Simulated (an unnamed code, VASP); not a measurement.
# One calculation of Sn, two programs

Contents of INCAR:

```
SYSTEM = Sn
PREC = Accurate
ENCUT = 520
EDIFF = 1E-7
ISMEAR = -1
SIGMA = 0.05
LREAL = .False.
LASPH = .True.
NELM = 100
ALGO = Normal
ISIF = 2
LWAVE = .False.
LCHARG = .True.
GGA = PE
LELF = .True.
LVHAR = .True.
NBANDS = 21
```

KPOINTS

```
Automatic mesh
0
Gamma
  15 15 15
  0 0 0
```

The input POSCAR:

```
Sn
1.0
   -2.9255372805      2.9255372805      1.5959345903
    2.9255372805     -2.9255372805      1.5959345903
    2.9255372805      2.9255372805     -1.5959345903
Sn
2
Direct
    0.0000000000      0.0000000000      0.0000000000
    0.7500000000      0.2500000000      0.5000000000
```

Input for the unnamed code:

```yaml
crystal:
  lattice:
    - [-2.9255372805, 2.9255372805, 1.5959345903]
    - [2.9255372805, -2.9255372805, 1.5959345903]
    - [2.9255372805, 2.9255372805, -1.5959345903]
  atoms:
    - { symbol: Sn, position: [0.0, 0.0, 0.0] }
    - { symbol: Sn, position: [0.75, 0.25, 0.5] }
kpoints:
  mp_grid: { grid: [15, 15, 15] }
  band_path:
    path:
      - [0.0, 0.0, 0.0]
      - [0.0, 0.0, 0.5]
      - [-0.5, 0.5, 0.5]
      - [0.0, 0.0, 0.0]
      - [0.3243975974, 0.3243975974, -0.3243975974]
      - [-0.3243975974, 0.6756024026, 0.3243975974]
      - [-0.5, 0.5, 0.5]
      - [0.0, 0.0, 0.5]
      - [0.25, 0.25, 0.25]
    npoints: 5
scf:
  occupations: { method: fermi_dirac, width: 0.05 }
hamiltonian:
  xc: pbe
  pseudopotentials: { kind: all_electron, lapw: { basis_error: 0.0005 } }
output:
  forces: true
  stress: true
  eigenvalues: true
```

Change from the starting cell: volume scaled by 1.01.

Alike in both runs: task single point; functional PBE; k mesh 15 × 15 × 15; occupations fermi-dirac, width 0.05 eV; no spin polarisation.

|  | VASP | unnamed code |
| --- | --- | --- |
| version | VASP 6.6.1 | unnamed code |
| potentials or method | VASP PAW PBE potentials, release 64 (Sn_d), cutoff 520 eV | all-electron LAPW, scalar-relativistic |

```csv
,VASP,unnamed code,unnamed code less VASP
pressure (GPa),2.0,2.1,+0.06
"traceless stress, the component that is largest in VASP (GPa)",-0.66,-0.66,+0.002
```

The unnamed code ran all-electron here, and VASP with PAW potentials.

Time and hardware:

- unnamed code: 134 s of wall time on 1 thread of an Arm Neoverse N1, started by `dft run input.yaml --threads 1 --pin off --max-ram 3072MiB --backend cpu --events-out ev --progress --plain --runs-dir out`.

Each run was timed once on a host shared with other jobs, which can slow it. A run may also have computed things that aren't shown. The unnamed code was a development build. These times show the scale of the cost.
